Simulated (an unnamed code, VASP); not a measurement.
Two plane-wave programs on C

File INCAR:

```
  PREC = Accurate
  ENCUT = 600
  EDIFF = 1E-6
  ISMEAR = 0
  SIGMA = 0.1
  LREAL = False
  LASPH = True
  NELM = 80
  ALGO = Normal
  ISIF = 3
  LWAVE = False
  LCHARG = False
  GGA = PE
  IBRION = 2
  NSW = 90
  EDIFFG = -0.04
```

The input KPOINTS:

```
Automatic mesh
0
Gamma
  6 6 4
```

The input POSCAR:

```
C
1.0
    2.1411303600     -2.4126624700      0.0000000000
    2.1411303600      2.4126624700      0.0000000000
    0.0000000000      0.0000000000      4.2441822200
C
8
Direct
    0.7500000000      0.7500000000      0.8280935200
    0.7500000000      0.7500000000      0.1719064800
    0.2500000000      0.2500000000      0.8280935200
    0.2500000000      0.2500000000      0.1719064800
    0.9203786400      0.4203786400      0.3469239600
    0.0796213600      0.5796213600      0.6530760400
    0.5796213600      0.0796213600      0.3469239600
    0.4203786400      0.9203786400      0.6530760400
```

Input for the unnamed code:

```yaml
crystal:
  lattice:
    - [2.14113036, -2.41266247, 0.0]
    - [2.14113036, 2.41266247, 0.0]
    - [0.0, 0.0, 4.24418222]
  atoms:
    - { symbol: C, position: [0.75, 0.75, 0.82809352] }
    - { symbol: C, position: [0.75, 0.75, 0.17190648] }
    - { symbol: C, position: [0.25, 0.25, 0.82809352] }
    - { symbol: C, position: [0.25, 0.25, 0.17190648] }
    - { symbol: C, position: [0.92037864, 0.42037864, 0.34692396] }
    - { symbol: C, position: [0.07962136, 0.57962136, 0.65307604] }
    - { symbol: C, position: [0.57962136, 0.07962136, 0.34692396] }
    - { symbol: C, position: [0.42037864, 0.92037864, 0.65307604] }
basis:
  ecutwfc: 420
kpoints:
  mp_grid: { grid: [6, 6, 4] }
hamiltonian:
  xc: pbe
scf:
  occupations: { method: gaussian, width: 0.1 }
  lower_state_search: "off"
output:
  forces: true
  stress: true
  eigenvalues: true
relax:
  adjacent_minimum: "off"
  f_tol: 0.04
  max_steps: 70
  cell: { stress_tol: 0.4 }
```

Alike in both runs: task relaxation of cell and atoms; functional PBE; k mesh 6 × 6 × 4; occupations gaussian, width 0.1 eV; no spin polarisation.

|  | VASP | unnamed code |
| --- | --- | --- |
| version | VASP 6.6.1 | unnamed code |
| potentials or method | VASP PAW PBE potentials, release 64 (C), cutoff 600 eV | scalar-relativistic, plane waves, PAW |
| valence electrons in the cell | 32 | 32 |

The unnamed code gave:

- gap on the k mesh at the Fermi level, each at its own relaxed structure (eV): none
- relaxed volume (Å³/atom): 10.66
- relaxed cell length with the largest relative difference (Å): 4.736

Task: Which values does VASP return?

Result: gap on the k mesh at the Fermi level, each at its own relaxed structure (eV): none; relaxed volume (Å³/atom): 8.28; relaxed cell length with the largest relative difference (Å): 3.998.

A gap of «none» marks a metal or a gap that the smearing closes. One of these differences is far larger than is usual between the two programs; its cause wasn't traced.

The k mesh is coarse, so the values compare programs but aren't converged. Noted on VASP's run: the volume moved by over 15 %.

Time and hardware:

|  | unnamed code | VASP |
| --- | --- | --- |
| wall time | 120 s | not given |
| run on | 1 thread | 1 core |
| processor | Arm Neoverse V1 | Intel Xeon 6975P-C (Granite Rapids) |
| launch command | `dft run input.yaml --threads 1 --pin off --max-ram 2560MiB --backend cpu --events-out ev --progress --plain --runs-dir out` | `mpirun -np 1 vasp_std > vasp.out` |

Each time is that of a single run on a host shared with other jobs, which can slow it. The unnamed code's time covers its whole relaxation, of 34 steps. The unnamed code was a development build.
